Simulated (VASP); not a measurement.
# CaO (Fm-3m) in VASP: a series of runs

Runs on CaO. Level: LDA. Tasks: elastic constants.

Program: VASP 6.6.1. These are calculated values, not measurements. Logs are shortened: lines on timing, memory, paths and dates and some standing lists are left out, and cuts for length are marked.

## 1. The cell of the first run

The structure is cubic, space group Fm-3m (No. 225). The conventional cell has a = 4.707 Å, b = 4.707 Å, c = 4.707 Å, α = 90.00°, β = 90.00°, γ = 90.00°. Within 3.1 Å of Ca (site symmetry m-3m) lie 6 O at 2.35 Å. O (site symmetry m-3m) has 6 Ca at 2.35 Å within 3.1 Å.

## 2. Elastic constants, LDA

INCAR

```
ALGO = Normal ; EDIFF = 1E-8
ENCUT = 600 ; GGA_COMPAT = False
IBRION = 6 ; ISIF = 3
ISMEAR = 0 ; LASPH = True
LCHARG = True ; LREAL = False
LWAVE = False ; NBANDS = 15
NELM = 120 ; NFREE = 2
NSW = 1 ; POTIM = 0.015
PREC = Accurate ; SIGMA = 0.01
```

KPOINTS

```
k-points
0
Gamma
  8 8 8
```

POSCAR

```
CaO
1.0
    0.0000000000      2.3537266193      2.3537266193
    2.3537266193      0.0000000000      2.3537266193
    2.3537266193      2.3537266193      0.0000000000
Ca O
1 1
Direct
    0.0000000000      0.0000000000      0.0000000000
    0.5000000000      0.5000000000      0.5000000000
```

Potentials or basis: VASP PAW LDA potentials, release 64 (Ca_sv, O).

Started as:

```console
$ cat potpaw_LDA.64/Ca_sv/POTCAR potpaw_LDA.64/O/POTCAR > POTCAR
$ mpirun -np 1 vasp_std > vasp.out
```

OUTCAR:

```text
EDIFF = 1E-8
   ENCUT = 600
   IBRION = 6
   ISIF = 3
   ISMEAR = 0
   LASPH = True
   LREAL = False
   NELM = 120
   NFREE = 2
   NSW = 1
   POTIM = 0.015
   PREC = Accurate

 ion  position               nearest neighbor table
   1  0.000  0.000  0.000-   2 2.35   2 2.35   2 2.35   2 2.35   2 2.35   2 2.35
   2  0.500  0.500  0.500-   1 2.35   1 2.35   1 2.35   1 2.35   1 2.35   1 2.35

  LATTYP: Found a face centered cubic cell.
 ALAT       =     4.7074532386

  Lattice vectors:

 A1 = (   0.0000000000,   2.3537266193,   2.3537266193)
 A2 = (   2.3537266193,   0.0000000000,   2.3537266193)
 A3 = (   2.3537266193,   2.3537266193,   0.0000000000)

Analysis of symmetry for initial positions (statically):
=====================================================================
 Subroutine PRICEL returns:
 Original cell was already a primitive cell.

 Routine SETGRP: Setting up the symmetry group for a
 face centered cubic supercell.

 Subroutine GETGRP returns: Found 48 space group operations
 (whereof 48 operations were pure point group operations)
 out of a pool of 48 trial point group operations.

The static configuration has the point symmetry O_h .

Analysis of symmetry for dynamics (positions and initial velocities):
=====================================================================
 Subroutine PRICEL returns:
 Original cell was already a primitive cell.

 Routine SETGRP: Setting up the symmetry group for a
 face centered cubic supercell.

 Subroutine GETGRP returns: Found 48 space group operations
 (whereof 48 operations were pure point group operations)
 out of a pool of 48 trial point group operations.

The dynamic configuration has the point symmetry O_h .

 Subroutine INISYM returns: Found 48 space group operations
 (whereof 48 operations are pure point group operations),
 and found     1 'primitive' translations

----------------------------------------------------------------------------------------

                                     Primitive cell

  volume of cell :      26.0794

  direct lattice vectors                    reciprocal lattice vectors
     0.000000000  2.353726619  2.353726619    -0.212429088  0.212429088  0.212429088
     2.353726619  0.000000000  2.353726619     0.212429088 -0.212429088  0.212429088
     2.353726619  2.353726619  0.000000000     0.212429088  0.212429088 -0.212429088

  length of vectors
     3.328672107  3.328672107  3.328672107     0.367937974  0.367937974  0.367937974

  position of ions in fractional coordinates (direct lattice)
     0.000000000  0.000000000  0.000000000
     0.500000000  0.500000000  0.500000000

  ion indices of the primitive-cell ions
   primitive index   ion index
                 1           1
                 2           2

----------------------------------------------------------------------------------------

 KPOINTS: k-points

Automatic generation of k-mesh.
 Grid dimensions read from file:
 generate k-points for:    8    8    8

 Generating k-lattice:

  Cartesian coordinates                     Fractional coordinates (reciprocal lattice)
    -0.026553636  0.026553636  0.026553636     0.125000000  0.000000000  0.000000000
     0.026553636 -0.026553636  0.026553636     0.000000000  0.125000000  0.000000000
     0.026553636  0.026553636 -0.026553636     0.000000000  0.000000000  0.125000000

  Length of vectors
     0.045992247  0.045992247  0.045992247

  Shift w.r.t. Gamma in fractional coordinates (k-lattice)
     0.000000000  0.000000000  0.000000000

 Subroutine IBZKPT returns following result:
 ===========================================

 Found     29 irreducible k-points:

 Following reciprocal coordinates:
            Coordinates               Weight
  0.000000  0.000000  0.000000      1.000000
  0.125000  0.000000  0.000000      8.000000
  0.250000  0.000000  0.000000      8.000000
  0.375000  0.000000  0.000000      8.000000
  0.500000  0.000000  0.000000      4.000000
  0.125000  0.125000  0.000000      6.000000
[... 16 lines left out ...]
  0.500000  0.250000  0.125000     48.000000
 -0.375000  0.250000  0.125000     24.000000
[... 41 lines left out ...]
  Fermi-wavevector in a.u.,A,eV,Ry     =   1.391069  2.628740 26.328282  1.935074
  Thomas-Fermi vector in A             =   2.514944
   LORBIT       =      0    0 simple, 1 ext, 2 COOP (PROOUT), +10 PAW based schemes
   GGA     = CA    functional components
   LHFCALC =     F    Hartree Fock is set to
   AEXX    =    0.0000 exact exchange contribution
   IVDW    =     0    specifies the selected vdW correction
   LEPSILON=     F    determine dielectric tensor
   LRPA    =     F    only Hartree local field effects (RPA)
 finite differences with symmetry
 non-spin polarized calculation
 Gauss-broadening in eV      SIGMA  =   0.01
  energy-cutoff  :      600.00
  volume of cell :       26.08
 maximum number of plane-waves:       893
   NGX = 13   NGY = 13   NGZ = 13

--------------------------------------- Ionic step        1  -------------------------------------------

 number of electron      15.9999999 magnetization

 Free energy of the ion-electron system (eV)
  ---------------------------------------------------
  ext. energy  EPLUGINS =         0.00000000
  ---------------------------------------------------
  free energy    TOTEN  =       -14.22302118 eV

  energy without entropy =      -14.22302118  energy(sigma->0) =      -14.22302118

------------------------ aborting loop because EDIFF is reached ----------------------------------------

  FORCE on cell =-STRESS in cart. coord.  units (eV):
  Direction    XX          YY          ZZ          XY          YZ          ZX
  --------------------------------------------------------------------------------------
  -------------------------------------------------------------------------------------
  Total        0.1419522      0.1419522      0.1419522      0.0000000      0.0000000     -0.0000000
  in kB        8.7207643      8.7207643      8.7207643      0.0000000      0.0000000     -0.0000000
  external PRESSURE =       8.7207643 kB  Pullay stress =       0.0000000 kB
[... 89 lines left out ...]
  FREE ENERGIE OF THE ION-ELECTRON SYSTEM (eV)
  ---------------------------------------------------
  free  energy   TOTEN  =       -14.2156208970 eV

  energy  without entropy=      -14.2156208970  energy(sigma->0) =      -14.21562090

[... ionic steps 4 to 14 ...]

--------------------------------------- Ionic step       15  -------------------------------------------

 number of electron      15.9999999 magnetization

------------------------ aborting loop because EDIFF is reached ----------------------------------------
[... 67 lines left out ...]
--------------------------------------- Ionic step       17  -------------------------------------------

 number of electron      15.9999999 magnetization

 Free energy of the ion-electron system (eV)
  ---------------------------------------------------
  ext. energy  EPLUGINS =         0.00000000
  ---------------------------------------------------
  free energy    TOTEN  =       -14.22259834 eV

  energy without entropy =      -14.22259834  energy(sigma->0) =      -14.22259834

 E-fermi :   2.4329     XC(G=0): -11.3390

 val. band max:        2.3856863791   @ k =   0.0000   0.0000   0.0000
 cond. band min:       5.8066229746   @ k =   0.0000   0.5000   0.5000
 fundamental gap:      3.4209365956
 Fermi energy:         2.4328674265

 k-point     1 :       0.0000    0.0000    0.0000
  band No.  band energies     occupation
      1     -34.4350      2.00000
      2     -15.4278      2.00000
      3     -15.4274      2.00000
      4     -15.4274      2.00000
      5     -12.9440      2.00000
      6       2.3856      2.00000
      7       2.3856      2.00000
      8       2.3857      2.00000
      9       7.4721      0.00000
     10       8.6365      0.00000
     11       8.6376      0.00000
     12       8.6376      0.00000
     13      10.3128      0.00000
     14      10.3147      0.00000
[... 401 lines left out ...]
      2     -16.6154      2.00000
      3     -15.7407      2.00000
      4     -15.5903      2.00000
      5     -11.7729      2.00000
      6       0.1841      2.00000
      7       1.1755      2.00000
      8       1.2178      2.00000
      9       9.2658      0.00000
     10       9.3402      0.00000
     11      11.4720      0.00000
     12      11.7801      0.00000
     13      13.1049      0.00000
     14      14.8226      0.00000
     15      16.8762      0.00000

 [... further k-points ...]

------------------------ aborting loop because EDIFF is reached ----------------------------------------

  FORCE on cell =-STRESS in cart. coord.  units (eV):
  Direction    XX          YY          ZZ          XY          YZ          ZX
  --------------------------------------------------------------------------------------
  -------------------------------------------------------------------------------------
  Total        0.1490106      0.1416026      0.1416026      0.0000000      0.0000000      0.0000000
  in kB        9.1543961      8.6992872      8.6992872      0.0000000      0.0000000      0.0000000
  external PRESSURE =       8.8509901 kB  Pullay stress =       0.0000000 kB
[... 17 lines left out ...]
  FREE ENERGIE OF THE ION-ELECTRON SYSTEM (eV)
  ---------------------------------------------------
  free  energy   TOTEN  =       -14.2225983362 eV

  energy  without entropy=      -14.2225983362  energy(sigma->0) =      -14.22259834

 INTERNAL STRAIN TENSORS FROM STRAINED CELLS
 ============================================

 INTERNAL STRAIN TENSOR FOR ION    1 for displacements in x,y,z  (eV/Angst):
          X           Y           Z          XY          YZ          ZX
  --------------------------------------------------------------------------------
  x     0.00000     0.00000    -0.00000    -0.00000     0.00000    -0.00000
  y     0.00000    -0.00000     0.00000     0.00000    -0.00000     0.00000
  z     0.00000     0.00000     0.00000    -0.00000    -0.00000     0.00000

 INTERNAL STRAIN TENSORS FROM DISPLACED ATOMS
 ============================================

 INTERNAL STRAIN TENSOR FOR ION    1 for displacements in x,y,z  (eV/Angst):
          X           Y           Z          XY          YZ          ZX
  --------------------------------------------------------------------------------
  x     0.00000     0.00000     0.00000     0.00000     0.00000     0.00000
  y     0.00000     0.00000     0.00000     0.00000     0.00000     0.00000
  z     0.00000     0.00000     0.00000     0.00000     0.00000     0.00000

 INTERNAL STRAIN TENSOR FOR ION    2 for displacements in x,y,z  (eV/Angst):
          X           Y           Z          XY          YZ          ZX
  --------------------------------------------------------------------------------
  x     0.00000     0.00000     0.00000     0.00000     0.00000     0.00000
  y     0.00000     0.00000     0.00000     0.00000     0.00000     0.00000
  z     0.00000     0.00000     0.00000     0.00000     0.00000     0.00000

 Eigenvectors and eigenvalues of the dynamical matrix
 ----------------------------------------------------

   1 f  =    8.958629 THz    56.288727 2PiTHz  298.827701 cm-1    37.049896 meV
             X         Y         Z           dx          dy          dz
      0.000000  0.000000  0.000000    -0.534606    0.000000    0.000000
      2.353727  2.353727  2.353727     0.845102    0.000000    0.000000
[... 21 lines left out ...]
   6 f/i=    0.004821 THz     0.030294 2PiTHz    0.160827 cm-1     0.019940 meV
             X         Y         Z           dx          dy          dz
      0.000000  0.000000  0.000000     0.000000    0.232234    0.812566
      2.353727  2.353727  2.353727     0.000000    0.146910    0.514024

--------------------------------------------------------------------------------------------------------

 ELASTIC MODULI CONTR FROM IONIC RELAXATION (kBar)
 Direction    XX          YY          ZZ          XY          YZ          ZX
 --------------------------------------------------------------------------------
 XX           0.0000      0.0000      0.0000      0.0000      0.0000      0.0000
 YY           0.0000      0.0000      0.0000      0.0000      0.0000      0.0000
 ZZ           0.0000      0.0000      0.0000      0.0000      0.0000      0.0000
 XY           0.0000      0.0000      0.0000      0.0000      0.0000      0.0000
 YZ           0.0000      0.0000      0.0000      0.0000      0.0000      0.0000
 ZX           0.0000      0.0000      0.0000      0.0000      0.0000      0.0000
 --------------------------------------------------------------------------------

 TOTAL ELASTIC MODULI (kBar)
 Direction    XX          YY          ZZ          XY          YZ          ZX
 --------------------------------------------------------------------------------
 XX        2699.5515    624.6512    624.6512      0.0000     -0.0000      0.0000
 YY         624.6512   2699.5515    624.6512      0.0000      0.0000      0.0000
 ZZ         624.6512    624.6512   2699.5515     -0.0000     -0.0000     -0.0000
 XY           0.0000      0.0000     -0.0000    790.2376      0.0000     -0.0000
 YZ          -0.0000      0.0000     -0.0000      0.0000    790.2376      0.0000
 ZX           0.0000      0.0000     -0.0000     -0.0000      0.0000    790.2376
 --------------------------------------------------------------------------------
```

It took 6.4 min on 1 thread of Intel Xeon (Emerald Rapids), shared host; peak memory 0.26 GiB.

Results:

```
Elastic constants C11, C12, C44                         : 271, 63, 79 GPa
Voigt bulk modulus                                      : 133 GPa
Highest phonon frequency at Γ, LO-TO splitting left out : 299 cm⁻¹
```

Phonon frequencies in cm⁻¹ (negative: imaginary):
```tsv
q point	frequencies
(0.000, 0.000, 0.000)	0 0 0 299 299 299
```

Elastic tensor in Voigt notation (GPa, in the Cartesian axes of the cell as first typed):
```
271  63  63   0   0   0
 63 271  63   0   0   0
 63  63 271   0   0   0
  0   0   0  79   0   0
  0   0   0   0  79   0
  0   0   0   0   0  79
```

Clamped-ion elastic tensor (GPa):
```
271  63  63   0   0   0
 63 271  63   0   0   0
 63  63 271   0   0   0
  0   0   0  79   0   0
  0   0   0   0  79   0
  0   0   0   0   0  79
```

Pressure term: the cell is under a pressure of 0.87 GPa, the mean of the first three numbers on the first "in kB" line of OUTCAR. VASP's IBRION = 6 tables leave the pressure out of the nine constants of the upper-left block (C11, C12, …, C33). This is a convention, and it matters only for a stressed cell: the moduli and the test of stability need the slopes of stress against strain, which include it. So 0.87 GPa was added to those nine, and the others, such as C44, are unchanged. That makes C11 271 GPa in place of 270, and the Voigt bulk modulus 133 GPa in place of 132. The table in the OUTCAR excerpt is as VASP printed it.

## 3. Elastic constants, LDA

INCAR

```
ALGO     = Normal         # electronic algorithm
EDIFF    = 1E-8           # SCF threshold, eV
ENCUT    = 600            # plane-wave cutoff, eV
GGA      = CA             # functional
GGA_COMPAT= False        
IBRION   = 6              # ionic algorithm
ISIF     = 3              # what is computed and relaxed
ISMEAR   = 0              # smearing method
LASPH    = True           # aspherical terms in the spheres
LCHARG   = False          # write CHGCAR
LREAL    = False          # projectors in reciprocal space
LWAVE    = False          # write WAVECAR
NELM     = 120            # most SCF steps
NFREE    = 2            
NSW      = 1              # ionic steps
POTIM    = 0.015          # step
PREC     = Accurate       # precision mode
SIGMA    = 0.01           # smearing width, eV
```

KPOINTS is that of step 2.

POSCAR is that of step 2.

Potentials or basis: VASP PAW LDA potentials, release 64 (Ca_sv, O).

Started as:

```console
$ cat potpaw_LDA.64/Ca_sv/POTCAR potpaw_LDA.64/O/POTCAR > POTCAR
$ mpirun -np 1 vasp_std > vasp.out
```

It took 7.1 min on 1 thread of Intel Xeon 8481C, shared host; peak memory 0.25 GiB.

It converged, with:

```
Elastic constants C11, C12, C44                         : 271, 63, 79 GPa
Voigt bulk modulus                                      : 132 GPa
Highest phonon frequency at Γ, LO-TO splitting left out : 299 cm⁻¹
```

Phonon frequencies in cm⁻¹ (negative: imaginary):
```
              q point        frequencies
(0.000, 0.000, 0.000)  0 0 0 299 299 299
```

Elastic tensor in Voigt notation (GPa, in the Cartesian axes of the cell as first typed):
```
271  63  63   0   0   0
 63 271  63   0   0   0
 63  63 271   0   0   0
  0   0   0  79   0   0
  0   0   0   0  79   0
  0   0   0   0   0  79
```

Clamped-ion elastic tensor (GPa):
```
271  63  63   0   0   0
 63 271  63   0   0   0
 63  63 271   0   0   0
  0   0   0  79   0   0
  0   0   0   0  79   0
  0   0   0   0   0  79
```

Pressure term: here the cell is under a pressure of 0.87 GPa, so 0.87 GPa was added to the nine constants of the upper-left block (C11, C12, …, C33). That makes C11 271 GPa in place of 270.
